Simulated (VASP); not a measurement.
# Pb (P-6m2) in VASP: single point with PBE

Aim: the single point of Pb with PBE.

Everything below comes from runs of VASP 6.6.1. Logs are shortened: lines on timing, memory, paths and dates and some standing lists are left out, and cuts for length are marked.

### Step 1. The cell of the first run

It takes space group P-6m2 (No. 187, hexagonal). The conventional cell has a = 3.582 Å, b = 3.582 Å, c = 11.510 Å, α = 90.00°, β = 90.00°, γ = 120.00°. Within 4.6 Å of Pb (site symmetry 3m) lie 12 Pb at 3.47 to 3.61 Å. Within 4.6 Å of Pb (site symmetry -6m2) lie 12 Pb at 3.47 to 3.58 Å. Pb (site symmetry -6m2) has 12 Pb at 3.58 to 3.61 Å within 4.7 Å.

### Step 2. Single point, PBE (strained and its atoms moved)

Contents of INCAR:

```
SYSTEM = Pb
ALGO = Fast
EDIFF = 1E-6
ENCUT = 520
GGA = PE
ISIF = 2
ISMEAR = 0
LASPH = .TRUE.
LCHARG = .TRUE.
LELF = .TRUE.
LREAL = .FALSE.
LVHAR = .TRUE.
LWAVE = .FALSE.
NBANDS = 36
NELM = 100
PREC = Accurate
SIGMA = 0.1
```

Contents of KPOINTS:

```
k-points
0
G
  15 15 4
  0 0 0
```

Contents of POSCAR:

```
Pb
1.0
    3.5817780668      0.0000000000      0.0000000000
   -1.7908890333      3.1019107966      0.0000000000
    0.0000000000      0.0000000000     11.5100706719
Pb
4
Direct
    0.0000000000      0.0000000000      0.0073815597
    0.3333333300      0.6666666700      0.2500000000
    0.0000000000      0.0000000000      0.4926184403
    0.6666666700      0.3333333300      0.7500000000
```

Potentials or basis: VASP PAW PBE potentials, release 64 (Pb_d).

Launch:

```bash
$ cat potpaw_PBE.64/Pb_d/POTCAR > POTCAR
$ mpirun -np 1 vasp_std > vasp.out
```

OUTCAR:

```text
SYSTEM = Pb
   EDIFF = 1E-6
   ENCUT = 520
   GGA = PE
   ISIF = 2
   ISMEAR = 0
   LASPH = .TRUE.
   LREAL = .FALSE.
   NELM = 100
   PREC = Accurate

 ion  position               nearest neighbor table
   1  0.000  0.000  0.007-   2 3.47   2 3.47   2 3.47   4 3.61   4 3.61   4 3.61
   2  0.333  0.667  0.250-   1 3.47   3 3.47   1 3.47   3 3.47   1 3.47   3 3.47
   3  0.000  0.000  0.493-   2 3.47   2 3.47   2 3.47   4 3.61   4 3.61   4 3.61
   4  0.667  0.333  0.750-   1 3.61   3 3.61   1 3.61   3 3.61   1 3.61   3 3.61

  LATTYP: Found a hexagonal cell.
 ALAT       =     3.5817780668
 C/A-ratio  =     3.2135074975

  Lattice vectors:

 A1 = (   3.5817780668,   0.0000000000,   0.0000000000)
 A2 = (  -1.7908890333,   3.1019107966,   0.0000000000)
 A3 = (   0.0000000000,   0.0000000000,  11.5100706719)

Analysis of symmetry for initial positions (statically):
=====================================================================
 Subroutine PRICEL returns:
 Original cell was already a primitive cell.

 Routine SETGRP: Setting up the symmetry group for a
 hexagonal supercell.

 Subroutine GETGRP returns: Found 12 space group operations
 (whereof  6 operations were pure point group operations)
 out of a pool of 24 trial point group operations.

The static configuration has the point symmetry C_3v.
 The point group associated with its full space group is D_3h.

Analysis of symmetry for dynamics (positions and initial velocities):
=====================================================================
 Subroutine PRICEL returns:
 Original cell was already a primitive cell.

 Routine SETGRP: Setting up the symmetry group for a
 hexagonal supercell.

 Subroutine GETGRP returns: Found 12 space group operations
 (whereof  6 operations were pure point group operations)
 out of a pool of 24 trial point group operations.

The dynamic configuration has the point symmetry C_3v.
 The point group associated with its full space group is D_3h.

 Subroutine INISYM returns: Found 12 space group operations
 (whereof  6 operations are pure point group operations),
 and found     1 'primitive' translations

----------------------------------------------------------------------------------------

                                     Primitive cell

  volume of cell :     127.8810

  direct lattice vectors                    reciprocal lattice vectors
     3.581778067  0.000000000  0.000000000     0.279190944  0.161190967  0.000000000
    -1.790889033  3.101910797  0.000000000     0.000000000  0.322381933  0.000000000
     0.000000000  0.000000000 11.510070672     0.000000000  0.000000000  0.086880440

  length of vectors
     3.581778067  3.581778067 11.510070672     0.322381933  0.322381933  0.086880440

  position of ions in fractional coordinates (direct lattice)
     0.000000000  0.000000000  0.007381560
     0.333333330  0.666666670  0.250000000
     0.000000000  0.000000000  0.492618440
     0.666666670  0.333333330  0.750000000

  ion indices of the primitive-cell ions
   primitive index   ion index
                 1           1
                 2           2
                 3           3
                 4           4

----------------------------------------------------------------------------------------

 KPOINTS: k-points

Automatic generation of k-mesh.
 Grid dimensions read from file:
 generate k-points for:   15   15    4

 Generating k-lattice:

  Cartesian coordinates                     Fractional coordinates (reciprocal lattice)
     0.018612730  0.010746064  0.000000000     0.066666667  0.000000000  0.000000000
     0.000000000  0.021492129  0.000000000     0.000000000  0.066666667  0.000000000
     0.000000000  0.000000000  0.021720110     0.000000000  0.000000000  0.250000000

  Length of vectors
     0.021492129  0.021492129  0.021720110

  Shift w.r.t. Gamma in fractional coordinates (k-lattice)
     0.000000000  0.000000000  0.000000000

 Subroutine IBZKPT returns following result:
 ===========================================

 Found     81 irreducible k-points:

 Following reciprocal coordinates:
            Coordinates               Weight
  0.000000  0.000000  0.000000      1.000000
  0.066667 -0.000000  0.000000      6.000000
  0.133333  0.000000  0.000000      6.000000
  0.200000 -0.000000  0.000000      6.000000
  0.266667  0.000000  0.000000      6.000000
  0.333333  0.000000  0.000000      6.000000
[... 16 lines left out ...]
  0.333333  0.200000  0.000000     12.000000
  0.400000  0.200000  0.000000      6.000000
 [... further k-points ...]
   k-points           NKPTS =     81   k-points in BZ     NKDIM =     81   number of bands    NBANDS=     36
   number of dos      NEDOS =    301   number of ions     NIONS =      4
   total plane-waves  NPLWV =  70560
   dimension x,y,z NGX =    28 NGY =   28 NGZ =   90
   dimension x,y,z NGXF=    56 NGYF=   56 NGZF=  180
   ions per type =               4
   NGX,Y,Z   is equivalent  to a cutoff of  13.00, 13.00, 13.00 a.u.
   NGXF,Y,Z  is equivalent  to a cutoff of  25.99, 25.99, 26.00 a.u.
 SYSTEM =  Pb
   PREC   = accura    normal or accurate (medium, high low for compatibility)
   ISTART =      0    job   : 0-new  1-cont  2-samecut
   ICHARG =      2    charge: 1-file 2-atom 10-const
   ISPIN  =      1    spin polarized calculation?
   LNONCOLLINEAR =      F non collinear calculations
   LSORBIT =      F    spin-orbit coupling
   LASPH  =      T    aspherical Exc in radial PAW
   ENCUT  =  520.0 eV  38.22 Ry    6.18 a.u.   6.66  6.66 21.40*2*pi/ulx,y,z
   NELM   =    100;   NELMIN=  2; NELMDL= -5     # of ELM steps
   EDIFF  = 0.1E-05   stopping-criterion for ELM
   LREAL  =      F    real-space projection
   EDIFFG = 0.1E-04   stopping-criterion for IOM
   NSW    =      0    number of steps for IOM
   IBRION =     -1    ionic relax: 0-MD 1-quasi-New 2-CG
   NFREE  =      0    steps in history (QN), initial steepest desc. (CG)
   ISIF   =      2    stress and relaxation
   ISYM   =      2    0-nonsym 1-usesym 2-fastsym
   POTIM  = 0.5000    time-step for ionic-motion
   TEBEG  =    0.0;   TEEND  =   0.0 temperature during run
   PSTRESS=    0.0 pullay stress
   NELECT =      56.0000    total number of electrons
   NUPDOWN=      -1.0000    fix difference up-down
   EMIN   =  10.00;   EMAX   =-10.00  energy-range for DOS
   EFERMI =   0.00;   METHOD = LEGACY
   ISMEAR =     0;   SIGMA  =   0.10  broadening in eV -4-tet -1-fermi 0-gaus
   EFERMI_NEDOS =   21; number of points for ismear=-14 and -15
   IALGO  =     68    algorithm
   IMIX   =      4    mixing-type and parameters
     AMIX     =   0.40;   BMIX     =  1.00
     AMIX_MAG =   1.60;   BMIX_MAG =  1.00
  volume/ion in A,a.u.               =      31.97       215.75
  Fermi-wavevector in a.u.,A,eV,Ry     =   1.243184  2.349278 21.027902  1.545507
  Thomas-Fermi vector in A             =   2.377506
   LORBIT       =      0    0 simple, 1 ext, 2 COOP (PROOUT), +10 PAW based schemes
   GGA     = PE    functional components
   LHFCALC =     F    Hartree Fock is set to
   AEXX    =    0.0000 exact exchange contribution
   IVDW    =     0    specifies the selected vdW correction
   LEPSILON=     F    determine dielectric tensor
   LRPA    =     F    only Hartree local field effects (RPA)
 non-spin polarized calculation
 RMM-DIIS sequential band-by-band and
 Gauss-broadening in eV      SIGMA  =   0.10
  energy-cutoff  :      520.00
  volume of cell :      127.88
 maximum number of plane-waves:      3499
 NGX is ok and might be reduce to    28

 number of electron      56.0000001 magnetization

 Free energy of the ion-electron system (eV)
  ---------------------------------------------------
  ext. energy  EPLUGINS =         0.00000000
  ---------------------------------------------------
  free energy    TOTEN  =       -14.22147883 eV

  energy without entropy =      -14.21271954  energy(sigma->0) =      -14.21709918

 E-fermi :   6.6904     XC(G=0):  -9.9327

 val. band max:        6.6734933846   @ k =   0.2667   0.0000   0.5000
 cond. band min:       6.6952284801   @ k =   0.4000   0.0667   0.2500
 fundamental gap:      0.0217350954
 Fermi energy:         6.6904125084

 k-point     1 :       0.0000    0.0000    0.0000
  band No.  band energies     occupation
      1     -10.3661      2.00000
      2     -10.3477      2.00000
      3     -10.3477      2.00000
      4     -10.3420      2.00000
      5     -10.3378      2.00000
      6     -10.3378      2.00000
[... 28 lines left out ...]
     35      13.5539      0.00000
     36      14.0056      0.00000

 k-point     2 :       0.0667   -0.0000    0.0000
  band No.  band energies     occupation
      1     -10.3671      2.00000
      2     -10.3471      2.00000
      3     -10.3421      2.00000
      4     -10.3401      2.00000
      5     -10.3397      2.00000
      6     -10.3327      2.00000
[... 28 lines left out ...]
     35      13.6491      0.00000
     36      13.8917      0.00000

 k-point     3 :       0.1333    0.0000    0.0000
  band No.  band energies     occupation
      1     -10.3781      2.00000
      2     -10.3519      2.00000
      3     -10.3506      2.00000
      4     -10.3349      2.00000
      5     -10.3220      2.00000
      6     -10.3210      2.00000
[... 28 lines left out ...]
     35      13.4978      0.00000
     36      13.6486      0.00000
[... 742 lines left out ...]
 k-point    23 :       0.3333    0.2000    0.0000
  band No.  band energies     occupation
      1     -10.4080      2.00000
      2     -10.3972      2.00000
      3     -10.3673      2.00000
      4     -10.3497      2.00000
      5     -10.3251      2.00000
      6     -10.3202      2.00000
[... 28 lines left out ...]
     35      10.3579      0.00000
     36      11.0246      0.00000

 k-point    24 :       0.4000    0.2000    0.0000
  band No.  band energies     occupation
      1     -10.4110      2.00000
      2     -10.3989      2.00000
      3     -10.3706      2.00000
      4     -10.3471      2.00000
      5     -10.3289      2.00000
      6     -10.3246      2.00000
[... 28 lines left out ...]
     35      10.3830      0.00000
     36      11.2178      0.00000

 [... further k-points ...]

------------------------ aborting loop because EDIFF is reached ----------------------------------------

  FORCE on cell =-STRESS in cart. coord.  units (eV):
  Direction    XX          YY          ZZ          XY          YZ          ZX
  --------------------------------------------------------------------------------------
  -------------------------------------------------------------------------------------
  Total       -0.2278364     -0.2278364      0.5628633     -0.0000000      0.0000000      0.0000000
  in kB       -2.8544841     -2.8544841      7.0519231     -0.0000000      0.0000000      0.0000000
  external PRESSURE =       0.4476516 kB  Pullay stress =       0.0000000 kB

 VOLUME and BASIS-vectors are now :
 -----------------------------------------------------------------------------
  energy-cutoff  :      520.00
  volume of cell :      127.88
      direct lattice vectors                 reciprocal lattice vectors
     3.581778067  0.000000000  0.000000000     0.279190944  0.161190967  0.000000000
    -1.790889033  3.101910797  0.000000000     0.000000000  0.322381933  0.000000000
     0.000000000  0.000000000 11.510070672     0.000000000  0.000000000  0.086880440

 POSITION                                       TOTAL-FORCE (eV/Angst)
 -----------------------------------------------------------------------------------
      0.00000      0.00000      0.08496         0.000000     -0.000000     -0.226249
     -0.00000      2.06794      2.87752        -0.000000     -0.000000     -0.000000
      0.00000      0.00000      5.67007         0.000000     -0.000000      0.226249
      1.79089      1.03397      8.63255        -0.000000      0.000000     -0.000000
 -----------------------------------------------------------------------------------
    total drift:                               -0.000000      0.000000     -0.000000

  FREE ENERGIE OF THE ION-ELECTRON SYSTEM (eV)
  ---------------------------------------------------
  free  energy   TOTEN  =       -14.2214788254 eV

  energy  without entropy=      -14.2127195403  energy(sigma->0) =      -14.21709918
```

Run time: 13 min. Hardware: 1 thread of Intel Xeon 8259CL, shared host; peak memory 0.42 GiB.

What came out:

| Quantity | Value |
| --- | --- |
| Free energy | -14.2215 eV |
| Pressure | 0.0 GPa |
| Largest force | 0.226 eV/Å |
| Band gap on the k mesh | zero (bands 28 and 29 overlap by 7.02 eV) |

Forces in eV/Å, atoms in the order of the input:
```
Pb   0.000  0.000 -0.226
Pb   0.000  0.000  0.000
Pb   0.000  0.000  0.226
Pb   0.000  0.000  0.000
```

Caveat: the cell differs from its parent crystal (strained and its atoms moved); spin-orbit coupling is left out, which moves the levels of the heavy elements.

The gap in the log of VASP goes by the Fermi energy; the results here count the filled bands.